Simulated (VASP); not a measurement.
# As (R-3m) in VASP: notebook

As is run at these levels: r2SCAN; tasks: single point.

Program: VASP 6.6.1. These are calculated values, not measurements. Logs are shortened: lines on timing, memory, paths and dates and some standing lists are left out, and cuts for length are marked.

## 1. The cell of the first run

The structure is trigonal, space group R-3m (No. 166). Conventional cell: a = 3.590 Å, b = 3.590 Å, c = 15.163 Å, α = 90.00°, β = 90.00°, γ = 120.00°. Within 3.3 Å of As (site symmetry 3m) lie 3 As at 2.48 Å.

## 2. Single point, r2SCAN

POSCAR

```
As
1.0
    1.7950747841      1.0363869098      5.0543296801
   -1.7950747841      1.0363869098      5.0543296801
    0.0000000000     -2.0727738196      5.0543296801
As
2
Direct
    0.7883407764      0.7883407764      0.7883407764
    0.2116592236      0.2116592236      0.2116592236
```

INCAR.step1

```
SYSTEM = As
PREC = Accurate
ENCUT = 550
ISMEAR = -1
SIGMA = 0.1
LREAL = .False.
LASPH = .True.
NELM = 120
NBANDS = 12
GGA = PE
ALGO = Normal
EDIFF = 1E-5
LWAVE = .True.
LCHARG = .False.
GGA_COMPAT = .False.
```

INCAR.step2

```
SYSTEM = As
PREC = Accurate
ENCUT = 550
EDIFF = 1E-6
ISMEAR = -1
SIGMA = 0.1
LREAL = .False.
LASPH = .True.
NELM = 120
ALGO = Normal
ISIF = 2
LWAVE = .False.
LCHARG = .True.
METAGGA = R2SCAN
LMIXTAU = .True.
LELF = .True.
LVHAR = .True.
NBANDS = 12
ISTART = 1
GGA_COMPAT = .False.
```

KPOINTS

```
Automatic mesh
0
Gamma
  10 10 10
  0 0 0
```

Potentials or basis: VASP PAW PBE potentials, release 64 (As).

On the command line:

```bash
cat potpaw_PBE.64/As/POTCAR > POTCAR
cp INCAR.step1 INCAR
mpirun -np 1 vasp_std > vasp.out
cp INCAR.step2 INCAR
mpirun -np 1 vasp_std > vasp.out
```

OUTCAR:

```text
SYSTEM = As
   PREC = Accurate
   ENCUT = 550
   EDIFF = 1E-6
   ISMEAR = -1
   LREAL = .False.
   LASPH = .True.
   NELM = 120
   ISIF = 2
   METAGGA = R2SCAN
   ISTART = 1

 ion  position               nearest neighbor table
   1  0.788  0.788  0.788-   2 2.48   2 2.48   2 2.48
   2  0.212  0.212  0.212-   1 2.48   1 2.48   1 2.48

  LATTYP: Found a trigonal (rhomboedric) cell.
 ALAT       =     5.4628417351
 COS(alpha) =     0.7840476915

  Lattice vectors:

 A1 = (   1.7950747841,   1.0363869098,   5.0543296801)
 A2 = (  -1.7950747841,   1.0363869098,   5.0543296801)
 A3 = (   0.0000000000,  -2.0727738196,   5.0543296801)

Analysis of symmetry for initial positions (statically):
=====================================================================
 Subroutine PRICEL returns:
 Original cell was already a primitive cell.

 Routine SETGRP: Setting up the symmetry group for a
 trigonal (rhombohedral) supercell.

 Subroutine GETGRP returns: Found 12 space group operations
 (whereof 12 operations were pure point group operations)
 out of a pool of 12 trial point group operations.

The static configuration has the point symmetry D_3d.

Analysis of symmetry for dynamics (positions and initial velocities):
=====================================================================
 Subroutine PRICEL returns:
 Original cell was already a primitive cell.

 Routine SETGRP: Setting up the symmetry group for a
 trigonal (rhombohedral) supercell.

 Subroutine GETGRP returns: Found 12 space group operations
 (whereof 12 operations were pure point group operations)
 out of a pool of 12 trial point group operations.

The dynamic configuration has the point symmetry D_3d.

 Subroutine INISYM returns: Found 12 space group operations
 (whereof 12 operations are pure point group operations),
 and found     1 'primitive' translations

----------------------------------------------------------------------------------------

                                     Primitive cell

  volume of cell :      56.4182

  direct lattice vectors                    reciprocal lattice vectors
     1.795074784  1.036386910  5.054329680     0.278539927  0.160815102  0.065950058
    -1.795074784  1.036386910  5.054329680    -0.278539927  0.160815102  0.065950058
     0.000000000 -2.072773820  5.054329680     0.000000000 -0.321630204  0.065950058

  length of vectors
     5.462841735  5.462841735  5.462841735     0.328322095  0.328322095  0.328322095

  position of ions in fractional coordinates (direct lattice)
     0.788340776  0.788340776  0.788340776
     0.211659224  0.211659224  0.211659224

  ion indices of the primitive-cell ions
   primitive index   ion index
                 1           1
                 2           2

----------------------------------------------------------------------------------------

 KPOINTS: Automatic mesh

Automatic generation of k-mesh.
 Grid dimensions read from file:
 generate k-points for:   10   10   10

 Generating k-lattice:

  Cartesian coordinates                     Fractional coordinates (reciprocal lattice)
     0.027853993  0.016081510  0.006595006     0.100000000  0.000000000  0.000000000
    -0.027853993  0.016081510  0.006595006     0.000000000  0.100000000  0.000000000
     0.000000000 -0.032163020  0.006595006     0.000000000  0.000000000  0.100000000

  Length of vectors
     0.032832210  0.032832210  0.032832210

  Shift w.r.t. Gamma in fractional coordinates (k-lattice)
     0.000000000  0.000000000  0.000000000

 Subroutine IBZKPT returns following result:
 ===========================================

 Found    116 irreducible k-points:

 Following reciprocal coordinates:
            Coordinates               Weight
  0.000000  0.000000  0.000000      1.000000
  0.100000  0.000000 -0.000000      6.000000
  0.200000  0.000000 -0.000000      6.000000
  0.300000 -0.000000  0.000000      6.000000
  0.400000  0.000000 -0.000000      6.000000
  0.500000  0.000000 -0.000000      3.000000
[... 16 lines left out ...]
  0.300000  0.300000  0.000000      6.000000
  0.400000  0.300000 -0.000000     12.000000
 [... further k-points ...]
   k-points           NKPTS =    116   k-points in BZ     NKDIM =    116   number of bands    NBANDS=     12
   number of dos      NEDOS =    301   number of ions     NIONS =      2
   total plane-waves  NPLWV =  74088
   dimension x,y,z NGX =    42 NGY =   42 NGZ =   42
   dimension x,y,z NGXF=    84 NGYF=   84 NGZF=   84
   ions per type =               2
   NGX,Y,Z   is equivalent  to a cutoff of  12.78, 12.78, 12.78 a.u.
   NGXF,Y,Z  is equivalent  to a cutoff of  25.56, 25.56, 25.56 a.u.
 SYSTEM =  As
   PREC   = accura    normal or accurate (medium, high low for compatibility)
   ISTART =      1    job   : 0-new  1-cont  2-samecut
   ICHARG =      0    charge: 1-file 2-atom 10-const
   ISPIN  =      1    spin polarized calculation?
   LNONCOLLINEAR =      F non collinear calculations
   LSORBIT =      F    spin-orbit coupling
   LASPH  =      T    aspherical Exc in radial PAW
   ENCUT  =  550.0 eV  40.42 Ry    6.36 a.u.  10.45 10.45 10.45*2*pi/ulx,y,z
   NELM   =    120;   NELMIN=  2; NELMDL=  0     # of ELM steps
   EDIFF  = 0.1E-05   stopping-criterion for ELM
   LREAL  =      F    real-space projection
   EDIFFG = 0.1E-04   stopping-criterion for IOM
   NSW    =      0    number of steps for IOM
   IBRION =     -1    ionic relax: 0-MD 1-quasi-New 2-CG
   NFREE  =      0    steps in history (QN), initial steepest desc. (CG)
   ISIF   =      2    stress and relaxation
   ISYM   =      2    0-nonsym 1-usesym 2-fastsym
   POTIM  = 0.5000    time-step for ionic-motion
   TEBEG  =    0.0;   TEEND  =   0.0 temperature during run
   PSTRESS=    0.0 pullay stress
   NELECT =      10.0000    total number of electrons
   NUPDOWN=      -1.0000    fix difference up-down
   EMIN   =  10.00;   EMAX   =-10.00  energy-range for DOS
   EFERMI =   0.00;   METHOD = LEGACY
   ISMEAR =    -1;   SIGMA  =   0.10  broadening in eV -4-tet -1-fermi 0-gaus
   EFERMI_NEDOS =   21; number of points for ismear=-14 and -15
   IALGO  =     38    algorithm
   IMIX   =      4    mixing-type and parameters
     AMIX     =   0.40;   BMIX     =  1.00
     AMIX_MAG =   1.60;   BMIX_MAG =  1.00
  volume/ion in A,a.u.               =      28.21       190.36
  Fermi-wavevector in a.u.,A,eV,Ry     =   0.919606  1.737803 11.506106  0.845675
  Thomas-Fermi vector in A             =   2.044818
   LORBIT       =      0    0 simple, 1 ext, 2 COOP (PROOUT), +10 PAW based schemes
   METAGGA = R2SCAN    functional components
   LHFCALC =     F    Hartree Fock is set to
   AEXX    =    0.0000 exact exchange contribution
   IVDW    =     0    specifies the selected vdW correction
   LEPSILON=     F    determine dielectric tensor
   LRPA    =     F    only Hartree local field effects (RPA)
 non-spin polarized calculation
  energy-cutoff  :      550.00
  volume of cell :       56.42
 maximum number of plane-waves:      1665
 NGX is ok and might be reduce to    42

 number of electron      10.0000000 magnetization

 Free energy of the ion-electron system (eV)
  ---------------------------------------------------
  ext. energy  EPLUGINS =         0.00000000
  ---------------------------------------------------
  free energy    TOTEN  =       -29.41885529 eV

  energy without entropy =      -29.41777687  energy(sigma->0) =      -29.41831608

 E-fermi :   2.9706     XC(G=0):  -8.8530

 val. band max:        2.7354650840   @ k =   0.5000   0.5000   0.5000
 cond. band min:       3.3408976854   @ k =   0.4000   0.0000  -0.0000
 fundamental gap:      0.6054326014
 Fermi energy:         2.9705681937

 k-point     1 :       0.0000    0.0000    0.0000
  band No.  band energies     occupation
      1     -12.4215      2.00000
      2      -5.1119      2.00000
      3       0.3508      2.00000
      4       1.7015      1.99999
      5       1.7015      1.99999
      6       4.5942      0.00000
      7       5.6372      0.00000
      8       5.6372      0.00000
      9      11.2408      0.00000
     10      12.2818      0.00000
     11      12.2818      0.00000
     12      12.7826      0.00000

 k-point     2 :       0.1000    0.0000   -0.0000
  band No.  band energies     occupation
      1     -12.2789      2.00000
      2      -5.1287      2.00000
      3       0.4567      2.00000
      4       0.6431      2.00000
      5       1.4125      2.00000
      6       4.9699      0.00000
      7       5.8606      0.00000
      8       5.9187      0.00000
      9      10.5178      0.00000
     10      11.8016      0.00000
     11      12.1049      0.00000
     12      12.6879      0.00000

 k-point     3 :       0.2000    0.0000   -0.0000
  band No.  band energies     occupation
      1     -11.8568      2.00000
      2      -5.3060      2.00000
      3      -0.8666      2.00000
      4       0.7954      2.00000
      5       0.8205      2.00000
      6       4.1228      0.00002
      7       6.3621      0.00000
      8       6.7009      0.00000
      9       9.7909      0.00000
     10      11.0362      0.00000
     11      12.3279      0.00000
     12      13.7610      0.00000
[... 286 lines left out ...]
 k-point    23 :       0.3000    0.3000    0.0000
  band No.  band energies     occupation
      1     -11.1626      2.00000
      2      -5.9606      2.00000
      3      -1.9048      2.00000
      4       0.2012      2.00000
      5       0.9434      2.00000
      6       3.9821      0.00008
      7       6.0973      0.00000
      8       6.8807      0.00000
      9      10.0428      0.00000
     10      11.9993      0.00000
     11      13.0561      0.00000
     12      13.6590      0.00000

 k-point    24 :       0.4000    0.3000   -0.0000
  band No.  band energies     occupation
      1     -10.6472      2.00000
      2      -6.5119      2.00000
      3      -1.9676      2.00000
      4      -0.6468      2.00000
      5       0.7885      2.00000
      6       4.7233      0.00000
      7       6.2153      0.00000
      8       6.4256      0.00000
      9       9.7305      0.00000
     10      11.9956      0.00000
     11      12.9759      0.00000
     12      13.7401      0.00000

 [... further k-points ...]
[... 5 lines left out ...]
  --------------------------------------------------------------------------------------
  -------------------------------------------------------------------------------------
  Total        0.0267371      0.0267371      0.0859435      0.0000000      0.0000000      0.0000000
  in kB        0.7592863      0.7592863      2.4406425      0.0000000      0.0000000      0.0000000
  external PRESSURE =       1.3197383 kB  Pullay stress =       0.0000000 kB

 VOLUME and BASIS-vectors are now :
 -----------------------------------------------------------------------------
  energy-cutoff  :      550.00
  volume of cell :       56.42
      direct lattice vectors                 reciprocal lattice vectors
     1.795074784  1.036386910  5.054329680     0.278539927  0.160815102  0.065950058
    -1.795074784  1.036386910  5.054329680    -0.278539927  0.160815102  0.065950058
     0.000000000 -2.072773820  5.054329680     0.000000000 -0.321630204  0.065950058

 POSITION                                       TOTAL-FORCE (eV/Angst)
 -----------------------------------------------------------------------------------
      0.00000      0.00000     11.95360         0.000000      0.000000     -0.060027
      0.00000      0.00000      3.20939         0.000000     -0.000000      0.060027
 -----------------------------------------------------------------------------------
    total drift:                                0.000000     -0.000000      0.000000

  FREE ENERGIE OF THE ION-ELECTRON SYSTEM (eV)
  ---------------------------------------------------
  free  energy   TOTEN  =       -29.4188552902 eV

  energy  without entropy=      -29.4177768688  energy(sigma->0) =      -29.41831608
```

Run time: 12 min. Hardware: 1 thread of Oxide Virtual Turin-like, shared host; peak memory 0.28 GiB.

What came out:

| Item | Value |
| --- | --- |
| Free energy | -29.4189 eV |
| Pressure | 0.1 GPa |
| Largest force | 0.060 eV/Å |
| Band gap on the k mesh | 0.61 eV (least direct gap 1.15 eV) |

Forces in eV/Å, atoms in the order of the input:
```
As   0.000  0.000 -0.060
As   0.000  0.000  0.060
```

Stress tensor (GPa, compression positive):
```
0.08 0.00 0.00
0.00 0.08 0.00
0.00 0.00 0.24
```

Caveat: the PAW data sets were made with another functional, which shifts forces and pressure a little.

## 3. Single point, r2SCAN (24.82 Å³/atom)

This run uses another cell than the first one, of 24.82 Å³/atom.

POSCAR

```
As
1.0
    1.7201913930      0.9931529639      4.8434831186
   -1.7201913930      0.9931529639      4.8434831186
    0.0000000000     -1.9863059276      4.8434831187
As
2
Direct
    0.7883407764      0.7883407764      0.7883407764
    0.2116592236      0.2116592236      0.2116592236
```

INCAR.step1

```
SYSTEM = As
PREC = Accurate ; ENCUT = 550
ISMEAR = -1 ; SIGMA = 0.1
LREAL = .False. ; LASPH = .True.
NELM = 120 ; NBANDS = 12
GGA = PE ; ALGO = Normal
EDIFF = 1E-5 ; LWAVE = .True.
LCHARG = .False. ; GGA_COMPAT = .False.
```

INCAR.step2

```
SYSTEM = As
PREC = Accurate ; ENCUT = 550
EDIFF = 1E-6 ; ISMEAR = -1
SIGMA = 0.1 ; LREAL = .False.
LASPH = .True. ; NELM = 120
ALGO = Normal ; ISIF = 2
LWAVE = .False. ; LCHARG = .False.
METAGGA = R2SCAN ; LMIXTAU = .True.
NBANDS = 12 ; ISTART = 1
GGA_COMPAT = .False.
```

KPOINTS

```
regular mesh
0
Gamma
  17 17 17
  0 0 0
```

Potentials or basis: VASP PAW PBE potentials, release 64 (As).

On the command line:

```bash
cat potpaw_PBE.64/As/POTCAR > POTCAR
cp INCAR.step1 INCAR
mpirun -np 1 vasp_std > vasp.out
cp INCAR.step2 INCAR
mpirun -np 1 vasp_std > vasp.out
```

Wall time 39 min (1 thread of Oxide Virtual Turin-like, shared host); peak memory 0.42 GiB.

Results (log left out):

```
Free energy   : -29.2368 eV
Pressure      : 9.5 GPa
Largest force : 1.568 eV/Å
```

Forces on the atoms (eV/Å):
```
As   0.000  0.000 -1.568
As   0.000  0.000  1.568
```

Stress tensor (GPa, compression positive):
```
10.37  0.00  0.00
 0.00 10.37  0.00
 0.00  0.00  7.77
```

Levels at points of the mesh, in eV from the Fermi level:
| k point | band 3 | band 4 | band 5 | band 6 | band 7 | band 8 |
| --- | --- | --- | --- | --- | --- | --- |
| (0.00, 0.00, 0.00) | -3.14 | -1.38 | -1.38 | 2.13 | 2.90 | 2.90 |

Caveat: the cell stands under pressure; the PAW data sets were made with another functional, which shifts forces and pressure a little.

## 4. Single point, r2SCAN (25.95 Å³/atom)

This run uses another cell than the first one, of 25.95 Å³/atom.

POSCAR

```
As
1.0
    1.7458696772      1.0079783281      4.9157845709
   -1.7458696772      1.0079783281      4.9157845709
    0.0000000000     -2.0159566562      4.9157845709
As
2
Direct
    0.7883407764      0.7883407764      0.7883407764
    0.2116592236      0.2116592236      0.2116592236
```

INCAR.step1

```
ALGO = Normal
EDIFF = 1E-5
ENCUT = 550
GGA = PE
GGA_COMPAT = False
ISMEAR = -1
LASPH = True
LCHARG = False
LREAL = False
LWAVE = True
NBANDS = 12
NELM = 120
PREC = Accurate
SIGMA = 0.1
```

INCAR.step2

```
ALGO = Normal
EDIFF = 1E-6
ENCUT = 550
GGA_COMPAT = False
ISIF = 2
ISMEAR = -1
ISTART = 1
LASPH = True
LCHARG = False
LMIXTAU = True
LREAL = False
LWAVE = False
METAGGA = R2SCAN
NBANDS = 12
NELM = 120
PREC = Accurate
SIGMA = 0.1
```

KPOINTS

```
k-points
0
Gamma
  17 17 17
```

On the command line:

```bash
cat potpaw_PBE.64/As/POTCAR > POTCAR
cp INCAR.step1 INCAR
mpirun -np 1 vasp_std > vasp.out
cp INCAR.step2 INCAR
mpirun -np 1 vasp_std > vasp.out
```

Wall time 53 min (1 thread of Oxide Virtual Turin-like, shared host); peak memory 0.45 GiB.

It converged, with:

```
Free energy   : -29.3430 eV
Pressure      : 5.7 GPa
Largest force : 0.992 eV/Å
```

Forces in eV/Å, atoms in the order of the input:
```
As   0.000  0.000 -0.992
As   0.000  0.000  0.992
```

Stress tensor (GPa, compression positive):
```
6.17 0.00 0.00
0.00 6.17 0.00
0.00 0.00 4.73
```

Levels at points of the mesh, in eV from the Fermi level:
```
           k point  band 1  band 2  band 3  band 4  band 5  band 6  band 7  band 8  band 9  band 10
(0.00, 0.00, 0.00)  -16.15   -8.13   -2.95   -1.35   -1.35    1.93    2.82    2.82    8.95     9.45
```

Caveat: the cell stands under pressure; the PAW data sets were made with another functional, which shifts forces and pressure a little.

## 5. Overview

| cell | k mesh | pressure (GPa) | largest force (eV/Å) |
| --- | --- | --- | --- |
| a = 5.463 Å, angles 38.4°, 2 atoms | 10 × 10 × 10 | 0.1 | 0.06 |
| a = 5.235 Å, angles 38.4°, 2 atoms | 17 × 17 × 17 | 9.5 | 1.57 |
| a = 5.313 Å, angles 38.4°, 2 atoms | 17 × 17 × 17 | 5.7 | 0.99 |

Alike in all rows: task single point; level r2SCAN; potentials or basis VASP PAW PBE potentials, release 64 (As); no spin polarisation; cutoff (eV) 550; smearing fermi-dirac 0.1 eV.

Caveats: the PAW data sets were made with another functional, which shifts forces and pressure a little; the cell stands under pressure (at least some runs).

Total energies depend on the potentials used, so only differences within one code and one set of settings carry meaning.
